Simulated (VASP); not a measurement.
Write the native input for VASP 6.6.1 that does the following.

```
Task                   : single point
Functional             : PBE
Potentials or basis    : VASP PAW PBE potentials, release 64 (Ti_sv, O)
Cutoff                 : 520 eV
k mesh                 : 6 × 6 × 10
Occupations            : gaussian, width 0.02 eV
Spin                   : no spin polarisation
Hubbard terms          : Ti d U = 4.0 eV
Dipole correction      : no
Further INCAR settings : ALGO = Normal; EDIFF = 1e-06; NBANDS = 33
```

The structure of TiO2 lies in POSCAR:

```
TiO2
1.0
    4.5011395094      0.0000000000      0.0000000000
    0.0000000000      4.5011395094      0.0000000000
    0.0000000000      0.0000000000      3.0602227287
Ti O
2 4
Direct
    0.5000000000      0.5000000000      0.0000000000
    0.0000000000      0.0000000000      0.5000000000
    0.6948228893      0.6948228893      0.5000000000
    0.8051771107      0.1948228893      0.0000000000
    0.1948228893      0.8051771107      0.0000000000
    0.3051771107      0.3051771107      0.5000000000
```

This cell differs from its parent crystal: biaxial strain in the a-b plane: -3.0 %.

One way to write it, as run:

INCAR

```
PREC = Accurate ; ENCUT = 520
EDIFF = 1E-6 ; ISMEAR = 0
SIGMA = 0.02 ; LREAL = False
LASPH = True ; NELM = 150
ALGO = Normal ; ISIF = 2
LWAVE = False ; LCHARG = False
LMAXMIX = 4 ; LDAU = True
LDAUTYPE = 2 ; LDAUL = 2 -1
LDAUU = 4 0 ; LDAUJ = 0 0
LDAUPRINT = 1 ; GGA = PE
NBANDS = 33
```

KPOINTS

```
Automatic mesh
0
Gamma
  6 6 10
```

Potentials or basis: VASP PAW PBE potentials, release 64 (Ti_sv, O).

Launch:

```bash
$ cat potpaw_PBE.64/Ti_sv/POTCAR potpaw_PBE.64/O/POTCAR > POTCAR
$ mpirun -np 1 vasp_std > vasp.out
```

Results of the run:

```
Pressure               : 13.2 GPa
Largest force          : 0.099 eV/Å
Band gap on the k mesh : 2.39 eV, direct
```

Caveat: the cell differs from its parent crystal (biaxial strain in the a-b plane: -3.0 %).

Run time: 100 s on 1 thread of Intel Xeon 6975P-C (shared host), peak memory 0.24 GiB.
